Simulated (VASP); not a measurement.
A run of VASP 6.6.1:

File INCAR:

```
SYSTEM = Mo6CO
PREC = Accurate
ENCUT = 520
EDIFF = 1E-7
ISMEAR = 0
SIGMA = 0.1
LREAL = .False.
LASPH = .True.
NELM = 60
ALGO = Normal
ISIF = 2
LWAVE = .False.
LCHARG = .False.
LDIPOL = .True.
IDIPOL = 3
DIPOL = 0.5 0.5 0.326
GGA = PE
NBANDS = 57
```

The input KPOINTS:

```
Automatic mesh
0
Gamma
  6 6 1
  0 0 0
```

Contents of POSCAR:

```
Mo6CO
1.0
    4.4695355114      0.0000000000      0.0000000000
   -2.2347677557      3.8707312960      0.0000000000
    0.0000000000      0.0000000000     22.2594351375
Mo C O
6 1 1
Direct
    0.6666666667      0.3333333333      0.1796990793
    0.3333333333      0.6666666667      0.2206857490
    0.0000000000      0.0000000000      0.2616724188
    0.6666666667      0.3333333333      0.2990140341
    0.3333333333      0.6666666667      0.3355214634
    0.0000000000      0.0000000000      0.3710532224
    0.1666666667      0.3333333333      0.4635982483
    0.3114033938      0.6228067875      0.4770860161
```

Potentials or basis: VASP PAW PBE potentials, release 64 (Mo_sv, C, O).

Command:

```bash
$ cat potpaw_PBE.64/Mo_sv/POTCAR potpaw_PBE.64/C/POTCAR potpaw_PBE.64/O/POTCAR > POTCAR
$ mpirun -np 1 vasp_std > vasp.out
```

Hardware: 1 thread of AMD EPYC 7571, on a shared host.

Estimate the wall time of this run.

Wall time 40 min on 1 thread of AMD EPYC 7571 (shared host), peak memory 0.62 GiB. Counts: scf iterations 34, k points 13.
